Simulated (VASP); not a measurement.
Set up this calculation in VASP 6.6.1, as the native input.

```yaml
Task: single point
Functional: PBEsol
Dispersion: D3(BJ)
Potentials_or_basis: VASP PAW PBE potentials, release 64 (C)
Cutoff: 520 eV
k_mesh: 18 × 18 × 18
Occupations: gaussian, width 0.03 eV
Spin: no spin polarisation
Dipole_correction: no
Further_INCAR_settings: ALGO = Normal; EDIFF = 1e-06; NBANDS = 11
```

The structure of C lies in POSCAR:

```
C
1.0
    0.0000000000      2.1651688962      3.3824594497
    1.2508882260      0.0000000000      3.3824594497
    1.2508882260      2.1651688962      0.0000000000
C
2
Direct
    0.1667066167      0.8332933833      0.1667066167
    0.8332933833      0.1667066167      0.8332933833
```

These files were run (other wordings do the same):

INCAR

```
ALGO = Normal ; EDIFF = 1E-6
ENCUT = 520 ; GGA = PS
ISIF = 2 ; ISMEAR = 0
IVDW = 12 ; LASPH = T
LCHARG = T ; LELF = T
LREAL = F ; LVHAR = T
LWAVE = F ; NBANDS = 11
NELM = 80 ; PREC = Accurate
SIGMA = 0.03
```

KPOINTS

```
k-points
0
Gamma
  18 18 18
```

Potentials or basis: VASP PAW PBE potentials, release 64 (C).

The run is started by

```bash
$ cat potpaw_PBE.64/C/POTCAR > POTCAR
$ mpirun -np 1 vasp_std > vasp.out
```

It gave:

```yaml
Pressure: -13.4 GPa
Largest_force: 0.004 eV/Å
Dispersion_energy_per_atom: -0.108 eV
```

Caveat: the stress differs along the axes, from -20 to -1 GPa; the PAW data sets were made with another functional, which shifts forces and pressure a little.

Wall time 2.8 min on 1 thread of Intel(R) Xeon(R) Platinum 8488C (Sapphire Rapids), on a shared host, peak memory 0.26 GiB.
